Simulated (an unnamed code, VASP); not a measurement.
# HfN: VASP beside the unnamed code

```
Hf N
1.0
     0.00000    2.32267    2.13685
     2.32267    0.00000    2.13685
     2.32267    2.32267    0.00000
Hf N
1 1
Direct
  0.00000 0.00000 0.00000
  0.50000 0.50000 0.50000
```

Alike in both runs: task single point; functional r2SCAN; k mesh 20 × 20 × 20; occupations gaussian, width 0.15 eV; no spin polarisation.

|  | VASP | unnamed code |
| --- | --- | --- |
| version | VASP 6.6.1 | unnamed code |
| potentials or method | VASP PAW PBE potentials, release 64 (Hf_pv, N) | scalar-relativistic, plane waves, PAW |
| plane-wave cutoff (eV) | 520 | 500 |
| valence electrons in the cell | 15 | 31 |

```tsv
	VASP	unnamed code	unnamed code less VASP
gap on the k mesh at the Fermi level (eV)	none	none	-
pressure (GPa)	3.5	6.1	+2.55
traceless stress, the component that is largest in VASP (GPa)	31.64	32.04	+0.399
```

VASP's potentials were made for PBE, not for r2SCAN. A gap of «none» marks a metal or a gap that the smearing closes. VASP's potentials hold 15 valence electrons a cell and the unnamed code's 31, so a difference there can come from the potentials and not from the codes.

Spin-orbit coupling is off throughout.

Cost of the runs:

|  | VASP | unnamed code |
| --- | --- | --- |
| wall time | not given | 32 s |
| run on | 1 core | 1 thread |
| processor | Intel Xeon Platinum 8259CL (Skylake/Cascade Lake) | AMD EPYC 7R43 (Zen 3) |
| launch command | `mpirun -np 1 vasp_std > vasp.out` | `dft run input.yaml --threads 1 --pin off --max-ram 2560MiB --backend cpu --events-out ev --progress --plain --runs-dir out` |

Each run was timed once on a host shared with other jobs, which can slow it. A time includes anything else that the run computed. The unnamed code was a development build.
